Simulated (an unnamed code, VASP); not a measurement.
## One calculation of MoSeO, two programs

The input POSCAR:

```
MoSeO
1.0
    2.9354095190      0.0000000000      0.0000000000
   -1.4677047595      2.5421392140      0.0000000000
    0.0000000000      0.0000000000     30.1549739584
Mo O Se
1 1 1
Direct
    0.3333333333      0.6666666667      0.3056674364
    0.6666666667      0.3333333333      0.3436741851
    0.6666666667      0.3333333333      0.2460330531
```

Contents of INCAR.step1:

```
PREC     = Accurate       # precision mode
ENCUT    = 520            # plane-wave cutoff, eV
ISMEAR   = 0              # smearing method
SIGMA    = 0.01           # smearing width, eV
LREAL    = F              # projectors in reciprocal space
LASPH    = T              # aspherical terms in the spheres
NELM     = 60             # most SCF steps
LDIPOL   = T            
IDIPOL   = 3            
DIPOL    = 0.5 0.5 0.298
NBANDS   = 20             # bands
GGA      = PE             # functional
ALGO     = Normal         # electronic algorithm
EDIFF    = 1E-4           # SCF threshold, eV
LWAVE    = T              # write WAVECAR
LCHARG   = F              # write CHGCAR
```

INCAR.step2

```
PREC     = Accurate       # precision mode
ENCUT    = 520            # plane-wave cutoff, eV
EDIFF    = 1E-6           # SCF threshold, eV
ISMEAR   = 0              # smearing method
SIGMA    = 0.01           # smearing width, eV
LREAL    = F              # projectors in reciprocal space
LASPH    = T              # aspherical terms in the spheres
NELM     = 60             # most SCF steps
ALGO     = Normal         # electronic algorithm
ISIF     = 2              # what is computed and relaxed
LWAVE    = F              # write WAVECAR
LCHARG   = T              # write CHGCAR
LDIPOL   = T            
IDIPOL   = 3            
DIPOL    = 0.5 0.5 0.298
METAGGA  = R2SCAN         # meta-GGA
LMIXTAU  = T            
LELF     = T              # ELF
LVHAR    = T            
LVACPOTAV= T            
NBANDS   = 20             # bands
ISTART   = 1
```

The input KPOINTS:

```
Automatic mesh
0
Gamma
  12 12 1
```

Input for the unnamed code:

```yaml
crystal:
  lattice:
    - [2.935409519, 0.0, 0.0]
    - [-1.4677047595, 2.542139214, 0.0]
    - [0.0, 0.0, 30.1549739584]
  atoms:
    - { symbol: Mo, position: [0.3333333333, 0.6666666667, 0.3056674364] }
    - { symbol: O, position: [0.6666666667, 0.3333333333, 0.3436741851] }
    - { symbol: Se, position: [0.6666666667, 0.3333333333, 0.2460330531] }
  periodic: [true, true, false]
kpoints:
  mp_grid: { grid: [12, 12, 1] }
  band_path:
    path:
      - [0.0, 0.0, 0.0]
      - [0.5, 0.0, 0.0]
      - [0.3333333333, 0.3333333333, 0.0]
      - [0.182292, 0.182292, 0.0]
    npoints: 1
hamiltonian:
  xc: r2scan
scf:
  occupations: { method: fixed }
  n_extra_bands: 4
output:
  forces: true
  stress: true
  eigenvalues: true
```

Change from the starting cell: hydrostatic strain -4.0%.

Alike in both runs: task single point; functional r2SCAN; k mesh 12 × 12 × 1; no spin polarisation.

|  | VASP | unnamed code |
| --- | --- | --- |
| version | VASP 6.6.1 | unnamed code |
| potentials or method | VASP PAW PBE potentials, release 64 (Mo_sv, O, Se) | plane waves, PAW |
| plane-wave cutoff (eV) | 520 | 500 |
| occupations | gaussian, width 0.01 eV | fixed |
| valence electrons in the cell | 26 | 36 |

```csv
,VASP,unnamed code,unnamed code less VASP
gap on the k mesh at the Fermi level (eV),1.49,1.49,-0.003
rms of the force components (eV/Å),0.038,0.001,-0.0369
```

VASP's potentials were made for PBE, not for r2SCAN. Atom by atom the forces differ by 0.037 eV/Å (rms over components). VASP's potentials hold 26 valence electrons a cell and the unnamed code's 36, so a difference there can come from the potentials and not from the codes.

Run times:

- unnamed code: 4 s of wall time on 4 threads of an AMD EPYC 9R45 (Zen 5), started by `dft run input.yaml --threads 4 --pin off --max-ram 5529MiB --backend cpu --events-out ev --progress --plain --runs-dir out`.

Each run was timed once on a host shared with other jobs, which can slow it. A run may also have computed things that aren't shown. The unnamed code was a development build.
